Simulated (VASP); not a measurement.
# AlBPN (an interface model) (ha.n4): single point with PBE

AlBPN (an interface model) (ha.n4):

```
B P Al N
1.0
     3.21603    0.00000    0.00000
     0.00000    4.54816    0.00000
     0.00000    0.00000   12.57919
B P Al N
4 4 4 4
Direct
  0.00000 0.95000 0.99018
  0.50000 0.45350 0.13324
  0.00000 0.95350 0.25026
  0.50000 0.45000 0.39332
  0.50000 0.20375 0.00682
  0.00000 0.70213 0.12333
  0.50000 0.20213 0.26017
  0.00000 0.70375 0.37668
  0.00000 0.05195 0.51393
  0.50000 0.55353 0.62778
  0.00000 0.05353 0.75572
  0.50000 0.55195 0.86956
  0.50000 0.28996 0.50657
  0.00000 0.79517 0.63487
  0.50000 0.29517 0.74863
  0.00000 0.78996 0.87693
```

- Program: VASP 6.6.1
- Task: single point
- Functional: PBE
- Potentials or basis: VASP PAW PBE potentials, release 64 (B, P, Al, N)
- Cutoff: 520 eV
- k mesh: 8 × 6 × 2
- Occupations: gaussian, width 0.03 eV
- Spin: no spin polarisation

```yaml
Pressure: -2.2 GPa
Largest_force: 0.022 eV/Å
Band_gap_on_the_k_mesh: 0.98 eV, indirect (least direct gap 1.18 eV)
```

Forces in eV/Å, atoms in the order of the input:
```
B    0.000  0.016  0.014
B    0.000 -0.002  0.000
B    0.000 -0.002  0.000
B    0.000  0.016 -0.014
P    0.000  0.002  0.005
P    0.000 -0.001  0.002
P    0.000 -0.001 -0.002
P    0.000  0.002 -0.005
Al   0.000 -0.001  0.001
Al   0.000  0.004  0.000
Al   0.000  0.004  0.000
Al   0.000 -0.001 -0.001
N    0.000 -0.013  0.005
N    0.000 -0.005 -0.005
N    0.000 -0.005  0.005
N    0.000 -0.013 -0.005
```

Stress tensor (GPa, compression positive):
```
-5.55  0.00  0.00
 0.00 -2.23  0.00
 0.00  0.00  1.05
```

Levels at points of the mesh, in eV from the valence-band top:
| k point | band 29 | band 30 | band 31 | band 32 | band 33 | band 34 | band 35 | band 36 |
| --- | --- | --- | --- | --- | --- | --- | --- | --- |
| (0.00, 0.00, 0.00) | -0.90 | -0.63 | -0.31 | 0.00 | 1.17 | 1.81 | 1.97 | 2.60 |
| (0.50, 0.00, 0.00) | -3.41 | -3.41 | -1.86 | -1.86 | 0.98 | 0.98 | 1.92 | 1.92 |
| (0.00, 0.50, 0.00) | -1.58 | -1.58 | -1.33 | -1.33 | 2.12 | 2.12 | 3.25 | 3.25 |
| (0.50, 0.50, 0.00) | -1.87 | -1.87 | -1.76 | -1.76 | 3.30 | 3.30 | 3.90 | 3.90 |
| (0.00, 0.00, 0.50) | -1.39 | -0.65 | -0.28 | 0.00 | 1.50 | 1.73 | 2.32 | 2.82 |
| (0.50, 0.00, 0.50) | -3.10 | -3.10 | -2.12 | -2.12 | 1.25 | 1.25 | 1.86 | 1.86 |
| (0.00, 0.50, 0.50) | -1.62 | -1.62 | -1.33 | -1.33 | 2.28 | 2.28 | 3.21 | 3.21 |
| (0.50, 0.50, 0.50) | -2.15 | -2.15 | -1.79 | -1.79 | 3.30 | 3.30 | 4.06 | 4.06 |

Wall time 7.8 min on 1 thread of Intel Xeon 8259CL, with other jobs on the host, peak memory 0.45 GiB.
